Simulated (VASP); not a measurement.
# TeAs3 (P6/mmm) in VASP: a series of runs

Runs on TeAs3. Level: PBE. Tasks: single point, relaxation of cell and atoms.

All numbers are computed with VASP 6.6.1; they aren't measurements. Logs are shortened: lines on timing, memory, paths and dates and some standing lists are left out, and cuts for length are marked.

## 1. The cell of the first run

Symmetry: P6/mmm, No. 191, hexagonal system. Conventional cell: a = 5.119 Å, b = 5.119 Å, c = 5.391 Å, α = 90.00°, β = 90.00°, γ = 120.00°. Te (site symmetry 6/mmm) has 8 As at 2.70 to 2.96 Å within 3.6 Å. Within 3.6 Å of As (site symmetry 6/mmm) lie 2 Te at 2.70 Å. Within 4.1 Å of As (site symmetry -6m2) lie 9 As at 2.96 to 4.00 Å and 3 Te at 2.96 Å.

## 2. Single point, PBE

File INCAR:

```
PREC     = Accurate       # precision mode
ENCUT    = 500            # plane-wave cutoff, eV
EDIFF    = 1E-6           # SCF threshold, eV
ISMEAR   = 0              # smearing method
SIGMA    = 0.1            # smearing width, eV
LREAL    = F              # projectors in reciprocal space
LASPH    = T              # aspherical terms in the spheres
NELM     = 120            # most SCF steps
ALGO     = Normal         # electronic algorithm
ISIF     = 2              # what is computed and relaxed
LWAVE    = F              # write WAVECAR
LCHARG   = F              # write CHGCAR
GGA      = PE             # functional
NBANDS   = 18             # bands
GGA_COMPAT= F
```

File KPOINTS:

```
regular mesh
0
Gamma
  6 6 4
```

File POSCAR:

```
TeAs3
1.0
    5.1185940742      0.0000000000      0.0000000000
   -2.5592970371      4.4328324999      0.0000000000
    0.0000000000      0.0000000000      5.3914697858
Te As
1 3
Direct
    0.0000000000      0.0000000000      0.0000000000
    0.0000000000      0.0000000000      0.5000000000
    0.3333333333      0.6666666667      0.0000000000
    0.6666666667      0.3333333333      0.0000000000
```

Potentials or basis: VASP PAW PBE potentials, release 64 (Te, As).

On the command line:

```sh
$ cat potpaw_PBE.64/Te/POTCAR potpaw_PBE.64/As/POTCAR > POTCAR
$ mpirun -np 1 vasp_std > vasp.out
```

OUTCAR:

```text
PREC = Accurate
   ENCUT = 500
   EDIFF = 1E-6
   ISMEAR = 0
   LREAL = F
   LASPH = T
   NELM = 120
   ISIF = 2
   GGA = PE

 ion  position               nearest neighbor table
   1  0.000  0.000  0.000-   2 2.70   2 2.70   4 2.96   3 2.96   3 2.96   4 2.96   4 2.96   3 2.96

   2  0.000  0.000  0.500-   1 2.70   1 2.70
   3  0.333  0.667  0.000-   1 2.96   1 2.96   1 2.96
   4  0.667  0.333  0.000-   1 2.96   1 2.96   1 2.96

  LATTYP: Found a hexagonal cell.
 ALAT       =     5.1185940742
 C/A-ratio  =     1.0533106763

  Lattice vectors:

 A1 = (   5.1185940742,   0.0000000000,   0.0000000000)
 A2 = (  -2.5592970371,   4.4328324999,   0.0000000000)
 A3 = (   0.0000000000,   0.0000000000,   5.3914697858)

Analysis of symmetry for initial positions (statically):
=====================================================================
 Subroutine PRICEL returns:
 Original cell was already a primitive cell.

 Routine SETGRP: Setting up the symmetry group for a
 hexagonal supercell.

 Subroutine GETGRP returns: Found 24 space group operations
 (whereof 24 operations were pure point group operations)
 out of a pool of 24 trial point group operations.

The static configuration has the point symmetry D_6h.

Analysis of symmetry for dynamics (positions and initial velocities):
=====================================================================
 Subroutine PRICEL returns:
 Original cell was already a primitive cell.

 Routine SETGRP: Setting up the symmetry group for a
 hexagonal supercell.

 Subroutine GETGRP returns: Found 24 space group operations
 (whereof 24 operations were pure point group operations)
 out of a pool of 24 trial point group operations.

The dynamic configuration has the point symmetry D_6h.

 Subroutine INISYM returns: Found 24 space group operations
 (whereof 24 operations are pure point group operations),
 and found     1 'primitive' translations

----------------------------------------------------------------------------------------

                                     Primitive cell

  volume of cell :     122.3317

  direct lattice vectors                    reciprocal lattice vectors
     5.118594074  0.000000000  0.000000000     0.195366147  0.112794697  0.000000000
    -2.559297037  4.432832500  0.000000000     0.000000000  0.225589395  0.000000000
     0.000000000  0.000000000  5.391469786     0.000000000  0.000000000  0.185478179

  length of vectors
     5.118594074  5.118594074  5.391469786     0.225589395  0.225589395  0.185478179

  position of ions in fractional coordinates (direct lattice)
     0.000000000  0.000000000  0.000000000
     0.000000000  0.000000000  0.500000000
     0.333333333  0.666666667  0.000000000
     0.666666667  0.333333333  0.000000000

  ion indices of the primitive-cell ions
   primitive index   ion index
                 1           1
                 2           2
                 3           3
                 4           4

----------------------------------------------------------------------------------------

 KPOINTS: regular mesh

Automatic generation of k-mesh.
 Grid dimensions read from file:
 generate k-points for:    6    6    4

 Generating k-lattice:

  Cartesian coordinates                     Fractional coordinates (reciprocal lattice)
     0.032561024  0.018799116  0.000000000     0.166666667  0.000000000  0.000000000
     0.000000000  0.037598232  0.000000000     0.000000000  0.166666667  0.000000000
     0.000000000  0.000000000  0.046369545     0.000000000  0.000000000  0.250000000

  Length of vectors
     0.037598232  0.037598232  0.046369545

  Shift w.r.t. Gamma in fractional coordinates (k-lattice)
     0.000000000  0.000000000  0.000000000

 Subroutine IBZKPT returns following result:
 ===========================================

 Found     21 irreducible k-points:

 Following reciprocal coordinates:
            Coordinates               Weight
  0.000000  0.000000  0.000000      1.000000
  0.166667 -0.000000  0.000000      6.000000
  0.333333  0.000000  0.000000      6.000000
  0.500000 -0.000000  0.000000      3.000000
  0.166667  0.166667  0.000000      6.000000
  0.333333  0.166667  0.000000     12.000000
[... 13 lines left out ...]
  0.333333  0.166667  0.500000     12.000000
  0.333333  0.333333  0.500000      2.000000
   k-points           NKPTS =     21   k-points in BZ     NKDIM =     21   number of bands    NBANDS=     18
   number of dos      NEDOS =    301   number of ions     NIONS =      4
   total plane-waves  NPLWV =  64000
   dimension x,y,z NGX =    40 NGY =   40 NGZ =   40
   dimension x,y,z NGXF=    80 NGYF=   80 NGZF=   80
   ions per type =               1   3
   NGX,Y,Z   is equivalent  to a cutoff of  12.99, 12.99, 12.33 a.u.
   NGXF,Y,Z  is equivalent  to a cutoff of  25.98, 25.98, 24.67 a.u.
 SYSTEM =  unknown system
   PREC   = accura    normal or accurate (medium, high low for compatibility)
   ISTART =      0    job   : 0-new  1-cont  2-samecut
   ICHARG =      2    charge: 1-file 2-atom 10-const
   ISPIN  =      1    spin polarized calculation?
   LNONCOLLINEAR =      F non collinear calculations
   LSORBIT =      F    spin-orbit coupling
   LASPH  =      T    aspherical Exc in radial PAW
   ENCUT  =  500.0 eV  36.75 Ry    6.06 a.u.   9.33  9.33  9.83*2*pi/ulx,y,z
   NELM   =    120;   NELMIN=  2; NELMDL= -5     # of ELM steps
   EDIFF  = 0.1E-05   stopping-criterion for ELM
   LREAL  =      F    real-space projection
   EDIFFG = 0.1E-04   stopping-criterion for IOM
   NSW    =      0    number of steps for IOM
   IBRION =     -1    ionic relax: 0-MD 1-quasi-New 2-CG
   NFREE  =      0    steps in history (QN), initial steepest desc. (CG)
   ISIF   =      2    stress and relaxation
   ISYM   =      2    0-nonsym 1-usesym 2-fastsym
   POTIM  = 0.5000    time-step for ionic-motion
   TEBEG  =    0.0;   TEEND  =   0.0 temperature during run
   PSTRESS=    0.0 pullay stress
   NELECT =      21.0000    total number of electrons
   NUPDOWN=      -1.0000    fix difference up-down
   EMIN   =  10.00;   EMAX   =-10.00  energy-range for DOS
   EFERMI =   0.00;   METHOD = LEGACY
   ISMEAR =     0;   SIGMA  =   0.10  broadening in eV -4-tet -1-fermi 0-gaus
   EFERMI_NEDOS =   21; number of points for ismear=-14 and -15
   IALGO  =     38    algorithm
   IMIX   =      4    mixing-type and parameters
     AMIX     =   0.40;   BMIX     =  1.00
     AMIX_MAG =   1.60;   BMIX_MAG =  1.00
  volume/ion in A,a.u.               =      30.58       206.38
  Fermi-wavevector in a.u.,A,eV,Ry     =   0.909847  1.719361 11.263187  0.827821
  Thomas-Fermi vector in A             =   2.033939
   LORBIT       =      0    0 simple, 1 ext, 2 COOP (PROOUT), +10 PAW based schemes
   GGA     = PE    functional components
   LHFCALC =     F    Hartree Fock is set to
   AEXX    =    0.0000 exact exchange contribution
   IVDW    =     0    specifies the selected vdW correction
   LEPSILON=     F    determine dielectric tensor
   LRPA    =     F    only Hartree local field effects (RPA)
 non-spin polarized calculation
 Gauss-broadening in eV      SIGMA  =   0.10
  energy-cutoff  :      500.00
  volume of cell :      122.33
 maximum number of plane-waves:      3128
 NGX is ok and might be reduce to    40

 number of electron      21.0000002 magnetization

 Free energy of the ion-electron system (eV)
  ---------------------------------------------------
  ext. energy  EPLUGINS =         0.00000000
  ---------------------------------------------------
  free energy    TOTEN  =       -13.16307161 eV

  energy without entropy =      -13.14719607  energy(sigma->0) =      -13.15513384

 E-fermi :   3.1983     XC(G=0):  -8.6106

 val. band max:        3.1897496478   @ k =   0.3333   0.0000   0.2500
 cond. band min:       3.2917315657   @ k =   0.5000  -0.0000   0.5000
 fundamental gap:      0.1019819179
 Fermi energy:         3.1982511172

 k-point     1 :       0.0000    0.0000    0.0000
  band No.  band energies     occupation
      1     -10.8431      2.00000
      2      -7.0849      2.00000
      3      -5.1927      2.00000
      4      -4.6649      2.00000
      5      -2.5407      2.00000
      6      -1.1936      2.00000
[... 10 lines left out ...]
     17       9.1118      0.00000
     18       9.1118      0.00000

 k-point     2 :       0.1667   -0.0000    0.0000
  band No.  band energies     occupation
      1     -10.6779      2.00000
      2      -7.2447      2.00000
      3      -5.5872      2.00000
      4      -4.9189      2.00000
      5      -2.4599      2.00000
      6      -1.8003      2.00000
[... 10 lines left out ...]
     17       8.5603      0.00000
     18       8.8883      0.00000

 k-point     3 :       0.3333    0.0000    0.0000
  band No.  band energies     occupation
      1     -10.2374      2.00000
      2      -7.7542      2.00000
      3      -6.3131      2.00000
      4      -5.1537      2.00000
      5      -2.3881      2.00000
      6      -2.2824      2.00000
[... 10 lines left out ...]
     17       8.7326      0.00000
     18       9.4400      0.00000

 k-point     4 :       0.5000   -0.0000    0.0000
  band No.  band energies     occupation
      1      -9.8885      2.00000
      2      -8.2014      2.00000
      3      -6.5752      2.00000
      4      -5.2125      2.00000
      5      -2.5932      2.00000
      6      -2.1837      2.00000
[... 10 lines left out ...]
     17       8.7602      0.00000
     18       9.7101      0.00000

 k-point     5 :       0.1667    0.1667    0.0000
  band No.  band energies     occupation
      1     -10.3715      2.00000
      2      -7.5348      2.00000
      3      -6.2096      2.00000
      4      -5.2304      2.00000
      5      -2.3296      2.00000
      6      -1.5012      2.00000
[... 10 lines left out ...]
     17       8.7700      0.00000
     18       8.8148      0.00000

 k-point     6 :       0.3333    0.1667    0.0000
  band No.  band energies     occupation
      1      -9.9227      2.00000
      2      -7.9602      2.00000
      3      -6.8694      2.00000
      4      -5.3852      2.00000
      5      -2.1865      2.00000
      6      -1.6356      2.00000
[... 10 lines left out ...]
     17       9.2638      0.00000
     18       9.5608      0.00000

 k-point     7 :       0.3333    0.3333    0.0000
  band No.  band energies     occupation
      1      -9.7371      2.00000
      2      -7.6512      2.00000
      3      -7.6512      2.00000
      4      -5.4827      2.00000
      5      -2.1382      2.00000
      6      -0.0356      2.00000
[... 10 lines left out ...]
     17       9.7812      0.00000
     18       9.7815      0.00000

 k-point     8 :       0.0000    0.0000    0.2500
  band No.  band energies     occupation
      1     -10.7243      2.00000
      2      -7.2429      2.00000
      3      -5.5604      2.00000
      4      -5.1860      2.00000
      5      -1.0907      2.00000
      6      -1.0907      2.00000
[... 10 lines left out ...]
     17       8.9778      0.00000
     18       9.4235      0.00000
[... 166 lines left out ...]
     17       9.2291      0.00000
     18       9.4989      0.00000

 k-point    17 :       0.3333    0.0000    0.5000
  band No.  band energies     occupation
      1      -9.8832      2.00000
      2      -7.4267      2.00000
      3      -7.4186      2.00000
      4      -6.0579      2.00000
      5      -2.2584      2.00000
      6       0.2891      2.00000
[... 10 lines left out ...]
     17       9.9284      0.00000
     18       9.9718      0.00000

 k-point    18 :       0.5000   -0.0000    0.5000
  band No.  band energies     occupation
      1      -9.3885      2.00000
      2      -8.1710      2.00000
      3      -7.3940      2.00000
      4      -6.2378      2.00000
      5      -2.4683      2.00000
      6       0.4423      2.00000
[... 10 lines left out ...]
     17      10.2676      0.00000
     18      10.3848      0.00000

 k-point    19 :       0.1667    0.1667    0.5000
  band No.  band energies     occupation
      1     -10.0478      2.00000
      2      -7.4308      2.00000
      3      -6.9978      2.00000
      4      -6.1886      2.00000
      5      -1.3369      2.00000
      6      -1.0257      2.00000
[... 10 lines left out ...]
     17       9.2339      0.00000
     18      10.6314      0.00000

 k-point    20 :       0.3333    0.1667    0.5000
  band No.  band energies     occupation
      1      -9.4584      2.00000
      2      -7.8240      2.00000
      3      -7.3941      2.00000
      4      -6.7438      2.00000
      5      -1.5247      2.00000
      6       0.4673      2.00000
[... 10 lines left out ...]
     17       9.5069      0.00000
     18      10.9405      0.00000

 k-point    21 :       0.3333    0.3333    0.5000
  band No.  band energies     occupation
      1      -9.1597      2.00000
      2      -7.6225      2.00000
      3      -7.6225      2.00000
      4      -7.3819      2.00000
      5       0.2046      2.00000
      6       0.2046      2.00000
[... 10 lines left out ...]
     17       9.5535      0.00000
     18      11.2990      0.00000

------------------------ aborting loop because EDIFF is reached ----------------------------------------

  FORCE on cell =-STRESS in cart. coord.  units (eV):
  Direction    XX          YY          ZZ          XY          YZ          ZX
  --------------------------------------------------------------------------------------
  -------------------------------------------------------------------------------------
  Total        0.0516177      0.0516177      0.1073488      0.0000000     -0.0000000      0.0000000
  in kB        0.6760362      0.6760362      1.4059454      0.0000000     -0.0000000      0.0000000
  external PRESSURE =       0.9193393 kB  Pullay stress =       0.0000000 kB

 VOLUME and BASIS-vectors are now :
 -----------------------------------------------------------------------------
  energy-cutoff  :      500.00
  volume of cell :      122.33
      direct lattice vectors                 reciprocal lattice vectors
     5.118594074  0.000000000  0.000000000     0.195366147  0.112794697  0.000000000
    -2.559297037  4.432832500  0.000000000     0.000000000  0.225589395  0.000000000
     0.000000000  0.000000000  5.391469786     0.000000000  0.000000000  0.185478179

 POSITION                                       TOTAL-FORCE (eV/Angst)
 -----------------------------------------------------------------------------------
      0.00000      0.00000      0.00000        -0.000000      0.000000      0.000000
      0.00000      0.00000      2.69573        -0.000000      0.000000      0.000000
     -0.00000      2.95522      0.00000        -0.000000      0.000000      0.000000
      2.55930      1.47761      0.00000         0.000000      0.000000     -0.000000
 -----------------------------------------------------------------------------------
    total drift:                                0.000000     -0.000000      0.000000

  FREE ENERGIE OF THE ION-ELECTRON SYSTEM (eV)
  ---------------------------------------------------
  free  energy   TOTEN  =       -13.1630716140 eV

  energy  without entropy=      -13.1471960652  energy(sigma->0) =      -13.15513384
```

Wall time 23 s (1 thread of Intel Xeon 8481C, shared host); peak memory 0.25 GiB.

Results:

- Free energy: -13.1631 eV
- Pressure: 0.1 GPa
- Band gap on the k mesh: zero (an odd number of electrons rules out a gap without spin polarisation)

Caveat: spin-orbit coupling is left out, which moves the levels of the heavy elements; an odd number of electrons without spin polarisation forces a metal; a magnetic or distorted state may lie lower.

## 3. Relaxation of cell and atoms, PBE

File INCAR:

```
SYSTEM = TeAs3
PREC = Accurate
ENCUT = 500
EDIFF = 1E-7
ISMEAR = 0
SIGMA = 0.1
LREAL = .False.
LASPH = .True.
NELM = 120
ALGO = Normal
ISIF = 3
LWAVE = .False.
LCHARG = .False.
GGA = PE
IBRION = 2
NSW = 100
EDIFFG = -0.01
GGA_COMPAT = .False.
NELMIN = 4
```

File KPOINTS:

```
Automatic mesh
0
Gamma
  12 12 10
  0 0 0
```

POSCAR is that of step 2.

Potentials or basis: VASP PAW PBE potentials, release 64 (Te, As).

On the command line:

```sh
$ cat potpaw_PBE.64/Te/POTCAR potpaw_PBE.64/As/POTCAR > POTCAR
$ mpirun -np 1 vasp_std > vasp.out
```

Wall time 5.8 min (1 thread of Oxide Virtual Turin-like, shared host); peak memory 0.35 GiB.

Results (log left out):

- Free energy: -13.2642 eV
- Relaxed volume: 30.61 Å³/atom
- Relaxed cell: a = 5.112 Å, b = 5.112 Å, c = 5.412 Å, α = 90.00°, β = 90.00°, γ = 120.00°
- Space group after relaxing (to 0.1 Å): P6/mmm (No. 191)
- Energy gained by relaxing: 0.2 meV/atom
- Ionic steps: 2
- Pressure after relaxing: 0.0 GPa
- Band gap on the k mesh: zero (an odd number of electrons rules out a gap without spin polarisation)

Step by step:
| step | energy change (eV) | largest force (eV/Å) | pressure (GPa) | volume (Å³) |
| --- | --- | --- | --- | --- |
| 1 | 0.0000 | 0.0000 | 0.04 | 122.33 |
| 2 | -0.0008 | 0.0000 | 0.00 | 122.46 |

Final structure:
```
Te As
1.0
     5.11159    0.00000    0.00000
    -2.55580    4.42677    0.00000
     0.00000    0.00000    5.41171
Te As
1 3
Direct
  0.00000 0.00000 0.00000
  0.00000 0.00000 0.50000
  0.33333 0.66667 0.00000
  0.66667 0.33333 0.00000
```

Levels at points of the mesh, in eV from the Fermi level:
| k point | band 8 | band 9 | band 10 | band 11 | band 12 | band 13 |
| --- | --- | --- | --- | --- | --- | --- |
| (0.00, 0.00, 0.00) | -3.41 | -3.41 | -0.98 | 0.35 | 0.35 | 1.09 |
| (0.50, 0.00, 0.00) | -1.51 | -0.50 | -0.21 | -0.14 | -0.12 | 1.52 |
| (0.00, 0.00, 0.50) | -3.38 | -2.55 | -0.50 | -0.50 | 0.14 | 0.27 |
| (0.50, 0.00, 0.50) | -1.08 | -0.99 | -0.77 | 0.00 | 0.75 | 0.94 |

Caveat: spin-orbit coupling is left out, which moves the levels of the heavy elements; an odd number of electrons without spin polarisation forces a metal; a magnetic or distorted state may lie lower.

The gap in the log of VASP goes by the Fermi energy; the results here count the filled bands.